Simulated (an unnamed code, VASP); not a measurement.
## One calculation of TaN, two programs

```
Ta N
1.0
     0.00000    2.18744    2.12904
     2.18744    0.00000    2.12904
     2.18744    2.18744    0.00000
Ta N
1 1
Cartesian
  2.1874 2.1874 2.1290
  0.0000 0.0000 0.0000
```

Change from the starting cell: engineering shear strain xz +0.0000, normal strain along z -0.0267.

Alike in both runs: task single point; functional PBEsol; k mesh 18 × 18 × 18; occupations gaussian, width 0.15 eV; no spin polarisation.

|  | VASP | unnamed code |
| --- | --- | --- |
| version | VASP 6.6.1 | unnamed code |
| potentials or method | VASP PAW PBE potentials, release 64 (Ta_sv_GW, N) | scalar-relativistic, plane waves, PAW |
| plane-wave cutoff (eV) | 700 | 520 |
| valence electrons in the cell | 18 | 18 |

```csv
,VASP,unnamed code,unnamed code less VASP
gap on the k mesh at the Fermi level (eV),none,none,-
pressure (GPa),11.2,10.9,-0.37
"traceless stress, the component that is largest in VASP (GPa)",13.80,13.72,-0.078
```

VASP's potentials were made for PBE, not for PBEsol, and the unnamed code warns of the same on its side. A gap of «none» marks a metal or a gap that the smearing closes.

Neither program's run includes spin-orbit coupling.

Cost of the runs:

|  | VASP | unnamed code |
| --- | --- | --- |
| wall time | not given | 4 s |
| run on | 1 core | 1 thread |
| processor | AMD EPYC 9R45 (Zen 5) | AMD EPYC 9R45 (Zen 5) |
| launch command | `mpirun -np 1 vasp_std > vasp.out` | `dft run input.yaml --threads 1 --pin off --max-ram 2048MiB --backend cpu --events-out ev --progress --plain --runs-dir out` |

Each time is that of a single run on a host shared with other jobs, which can slow it. A run may also have computed things that aren't shown. The unnamed code was a development build.
